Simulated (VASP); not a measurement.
Here is a VASP 6.6.1 calculation.

The input INCAR:

```
PREC     = Accurate       # precision mode
ENCUT    = 500            # plane-wave cutoff, eV
EDIFF    = 1E-6           # SCF threshold, eV
ISMEAR   = 0              # smearing method
SIGMA    = 0.05           # smearing width, eV
LREAL    = F              # projectors in reciprocal space
LASPH    = T              # aspherical terms in the spheres
NELM     = 120            # most SCF steps
ALGO     = Normal         # electronic algorithm
ISIF     = 2              # what is computed and relaxed
LWAVE    = F              # write WAVECAR
LCHARG   = F              # write CHGCAR
GGA      = PE             # functional
NBANDS   = 18             # bands
GGA_COMPAT= F
```

The input KPOINTS:

```
Automatic mesh
0
Gamma
  8 8 8
```

File POSCAR:

```
BiTe
1.0
    0.0000000000      3.2350000000      3.2350000000
    3.2350000000      0.0000000000      3.2350000000
    3.2350000000      3.2350000000      0.0000000000
Bi Te
1 1
Direct
    0.0000000000      0.0000000000      0.0000000000
    0.5000000000      0.5000000000      0.5000000000
```

Potentials or basis: VASP PAW PBE potentials, release 64 (Bi_d, Te).

The run is started by

```sh
$ cat potpaw_PBE.64/Bi_d/POTCAR potpaw_PBE.64/Te/POTCAR > POTCAR
$ mpirun -np 1 vasp_std > vasp.out
```

Q: Predict the band gap on the k mesh.

A: Zero (an odd number of electrons rules out a gap without spin polarisation).

Q: Estimate the pressure.

A: 0.6 GPa.

Caveat: spin-orbit coupling is left out, which moves the levels of the heavy elements; an odd number of electrons without spin polarisation forces a metal; a magnetic or distorted state may lie lower.

The PBE single point behind this (2 atoms in its input) took 23 s on one MPI rank of Intel Xeon 8481C. The host was shared, so the time is rough.
